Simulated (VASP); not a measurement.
Crystal: ZrP2.

```
Zr P
1.0
     4.72022    0.00000    0.00000
    -2.36011    4.08783    0.00000
     0.00000    0.00000    5.19404
Zr P
2 4
Cartesian
  0.0000 2.7252 1.2985
  2.3601 1.3626 3.8955
  0.0000 0.0000 0.0000
  0.0000 0.0000 2.5970
  2.3601 1.3626 1.2985
  0.0000 2.7252 3.8955
```

The cell was generated, and may not be a known phase.

- Program: VASP 6.6.1
- Task: relaxation of cell and atoms
- Functional: PBE
- Potentials or basis: VASP PAW PBE potentials, release 64 (Zr_sv, P)
- Cutoff: 500 eV
- k mesh: 12 × 12 × 8
- Occupations: gaussian, width 0.1 eV
- Spin: no spin polarisation

At the start: pressure 0.0 GPa; volume 16.70 Å³/atom.

Problem. Where does the relaxation end?

Solution. Over 5 steps the energy falls by 3.3 meV/atom and the volume is 16.76 Å³/atom (+0.3 %); space group P6_3/mmc (No. 194, to 0.1 Å) before and after.

The path:
```csv
step,energy change (eV),largest force (eV/Å),pressure (GPa),volume (Å³)
1,0.0000,0.0000,0.04,100.22
2,-0.0147,0.0000,0.60,100.26
3,-0.0192,0.0000,0.37,100.26
4,-0.0194,0.0000,-0.27,100.79
5,-0.0196,0.0000,0.00,100.56
```

Final structure:
```
Zr P
1.0
     4.75383    0.00000    0.00000
    -2.37691    4.11694    0.00000
     0.00000    0.00000    5.13814
Zr P
2 4
Direct
  0.33333 0.66667 0.25000
  0.66667 0.33333 0.75000
  0.00000 0.00000 0.00000
  0.00000 0.00000 0.50000
  0.66667 0.33333 0.25000
  0.33333 0.66667 0.75000
```

Cost: the PBE cell relaxation behind this (6 atoms in its input) took 18 min on one MPI rank of virtual AMD Turin. Launch command: `mpirun -np 1 vasp_std > vasp.out`. The host was shared, so the time is rough.
